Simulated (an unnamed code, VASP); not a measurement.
# Two plane-wave programs on GeSb3O2

```
Ge Sb O
1.0
     4.72938    0.00000    0.00000
    -2.36469    4.09576    0.00000
     0.00000    0.00000    5.97548
Ge Sb O
1 3 2
Direct
  0.66667 0.33333 0.00000
  0.66667 0.33333 0.50000
  0.00000 0.00000 0.00000
  0.00000 0.00000 0.50000
  0.33333 0.66667 0.26102
  0.33333 0.66667 0.73898
```

Change from the starting cell: species swapped into the La2CuSi3 type (P-6m2, No. 187).

Alike in both runs: functional PBE; k mesh 12 × 12 × 6; occupations gaussian, width 0.1 eV; no spin polarisation.

The unnamed code relaxed the structure, and its values are those at the end. VASP's run is a single point on that final structure, the one shown.

```csv
,VASP,unnamed code
version,VASP 6.6.1,unnamed code
potentials or method,"VASP PAW PBE potentials, release 64 (Ge_d, Sb, O)","scalar-relativistic, plane waves, PAW"
plane-wave cutoff (eV),520,420
valence electrons in the cell,41,71
```

|  | VASP | unnamed code | unnamed code less VASP |
| --- | --- | --- | --- |
| gap on the k mesh at the Fermi level (eV) | none | none | - |
| pressure (GPa) | -0.1 | 0.0 | +0.08 |

A gap of «none» marks a metal or a gap that the smearing closes. VASP's potentials hold 41 valence electrons a cell and the unnamed code's 71, so a difference there can come from the potentials and not from the codes.

Spin-orbit coupling is off throughout.

How long it took:

- unnamed code: 188 s of wall time on 1 thread of an Intel Xeon at 2.7 GHz, started by `dft run input.yaml --threads 1 --pin off --max-ram 2560MiB --backend cpu --events-out ev --progress --plain --runs-dir out`.

Each time is that of a single run on a host shared with other jobs, which can slow it. The unnamed code's time covers its whole relaxation, of 4 steps. The unnamed code was a development build. These times show the scale of the cost.
